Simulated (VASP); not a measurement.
Wanted: the native input for a VASP 6.6.1 run.

```
Task                   : single point
Functional             : LDA
Potentials or basis    : VASP PAW LDA potentials, release 64 (Al, Ag)
Cutoff                 : 520 eV
k mesh                 : 3 × 5 × 2
Occupations            : fermi-dirac, width 0.05 eV
Spin                   : no spin polarisation
Dipole correction      : no
Further INCAR settings : ALGO = Normal; EDIFF = 1e-06; NBANDS = 38
```

The structure of AlAg lies in POSCAR:

```
AlAg
1.0
    4.5547070000      2.6959050000     -0.0748580000
   -1.5650000000      2.7769030000     -0.0935570000
   -1.5134600000      0.6300320000      8.6332390000
Al Ag
4 4
Direct
    0.1825617920      0.4577493634      0.1387408443
    0.6876360881      0.8295941122      0.1331631614
    0.3198035680      0.9811935805      0.8742342687
    0.7835539814      0.6125072206      0.8607336855
    0.4512065127      0.6344561103      0.6402373695
    0.9495451487      0.1433129656      0.6450756178
    0.0817281607      0.8331842584      0.3749266326
    0.5992884528      0.3073644899      0.3828438706
```

The input as run:

INCAR

```
SYSTEM = AlAg
ALGO = Normal ; EDIFF = 1E-6
ENCUT = 520 ; GGA = CA
ISIF = 2 ; ISMEAR = -1
LASPH = .True. ; LCHARG = .True.
LELF = .True. ; LREAL = .False.
LVHAR = .True. ; LWAVE = .False.
NBANDS = 38 ; NELM = 100
PREC = Accurate ; SIGMA = 0.05
```

KPOINTS

```
k-points
0
Gamma
  3 5 2
  0 0 0
```

Potentials or basis: VASP PAW LDA potentials, release 64 (Al, Ag).

Command:

```bash
$ cat potpaw_LDA.64/Al/POTCAR potpaw_LDA.64/Ag/POTCAR > POTCAR
$ mpirun -np 1 vasp_std > vasp.out
```

It gave:

* Pressure: -7.6 GPa
* Largest force: 1.159 eV/Å
* Band gap on the k mesh: zero (band 28 reaches 7.62 eV, above the bottom of band 29 at 6.67 eV)

Caveat: the k points lie up to 0.40 Å⁻¹ apart; forces of over 1 eV/Å act on the atoms, so gaps and moduli don't describe the material at rest.

Run time: 29 s on 1 thread of Intel(R) Xeon(R) 6975P-C (Granite Rapids), with other jobs on the host, peak memory 0.23 GiB.
